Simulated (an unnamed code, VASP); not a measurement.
# Two plane-wave programs on TiO2

File POSCAR:

```
TiO2
1.0
    5.5619881362      0.0000000000      0.0000000000
   -2.7809940681      4.8168230215      0.0000000000
    0.0000000000      0.0000000000      6.0602254533
Ti O
3 6
Direct
    0.4661652404      0.0000000000      0.3333333333
    0.0000000000      0.4661652404      0.6666666667
    0.5338347596      0.5338347596      0.0000000000
    0.4243155749      0.2570577455      0.2136009961
    0.7336355448      0.1325247158      0.5469343295
    0.8581685745      0.5663777154      0.8802676628
    0.2771109180      0.4042624024      0.7863990039
    0.1525778883      0.7135823723      0.4530656705
    0.5864308879      0.8381154020      0.1197323372
```

The input INCAR.step1:

```
PREC = Accurate
ENCUT = 520
ISMEAR = 0
SIGMA = 0.05
LREAL = F
LASPH = T
NELM = 80
NBANDS = 46
GGA = PE
ALGO = Normal
EDIFF = 1E-4
LWAVE = T
LCHARG = F
```

File INCAR.step2:

```
PREC = Accurate
ENCUT = 520
EDIFF = 1E-6
ISMEAR = 0
SIGMA = 0.05
LREAL = F
LASPH = T
NELM = 80
ALGO = Normal
ISIF = 2
LWAVE = F
LCHARG = F
METAGGA = R2SCAN
LMIXTAU = T
NBANDS = 46
ISTART = 1
```

KPOINTS

```
regular mesh
0
Gamma
  6 6 4
```

Input for the unnamed code:

```yaml
crystal:
  lattice:
    - [5.5619881362, 0.0, 0.0]
    - [-2.7809940681, 4.8168230215, 0.0]
    - [0.0, 0.0, 6.0602254533]
  atoms:
    - { symbol: Ti, position: [0.4661652404, 0.0, 0.3333333333] }
    - { symbol: Ti, position: [0.0, 0.4661652404, 0.6666666667] }
    - { symbol: Ti, position: [0.5338347596, 0.5338347596, 0.0] }
    - { symbol: O, position: [0.4243155749, 0.2570577455, 0.2136009961] }
    - { symbol: O, position: [0.7336355448, 0.1325247158, 0.5469343295] }
    - { symbol: O, position: [0.8581685745, 0.5663777154, 0.8802676628] }
    - { symbol: O, position: [0.277110918, 0.4042624024, 0.7863990039] }
    - { symbol: O, position: [0.1525778883, 0.7135823723, 0.4530656705] }
    - { symbol: O, position: [0.5864308879, 0.838115402, 0.1197323372] }
basis:
  ecutwfc: 500
kpoints:
  mp_grid: { grid: [6, 6, 4] }
hamiltonian:
  xc: r2scan
scf:
  occupations: { method: gaussian, width: 0.05 }
output:
  forces: true
  stress: true
  eigenvalues: true
```

Change from the starting cell: all O atoms moved +0.100 Å, as atom 4 along Cartesian [1 -1 0].

Alike in both runs: task single point; functional r2SCAN; k mesh 6 × 6 × 4; occupations gaussian, width 0.05 eV; no spin polarisation.

|  | VASP | unnamed code |
| --- | --- | --- |
| version | VASP 6.6.1 | unnamed code |
| potentials or method | VASP PAW PBE potentials, release 64 (Ti_sv, O) | scalar-relativistic, plane waves, PAW |
| plane-wave cutoff (eV) | 520 | 500 |
| valence electrons in the cell | 72 | 72 |

The unnamed code gave:

* gap on the k mesh at the Fermi level (eV): 4.09
* least direct gap on the mesh (eV): 4.09
* pressure (GPa): 1.0
* traceless stress, the component that is largest in VASP (GPa): -1.91
* rms of the force components (eV/Å): 1.035

Which values does VASP return?

gap on the k mesh at the Fermi level (eV): 4.09; least direct gap on the mesh (eV): 4.09; pressure (GPa): 1.7; traceless stress, the component that is largest in VASP (GPa): -2.02; rms of the force components (eV/Å): 1.085.

VASP's potentials were made for PBE, not for r2SCAN. Atom by atom the forces differ by 0.063 eV/Å (rms over components). The functional is the same, so the differences come from potentials, cutoffs and numerics.

How long it took:

|  | unnamed code | VASP |
| --- | --- | --- |
| wall time | 93 s | not given |
| run on | 2 threads | 1 core |
| processor | Arm Neoverse N1 | virtual AMD Turin |
| launch command | `dft run input.yaml --threads 2 --pin off --max-ram 5120MiB --backend cpu --events-out ev --progress --plain --runs-dir out` | `mpirun -np 1 vasp_std > vasp.out` |

Each time is that of a single run on a host shared with other jobs, which can slow it. A run may also have computed things that aren't shown. The unnamed code was a development build. These times show the scale of the cost.
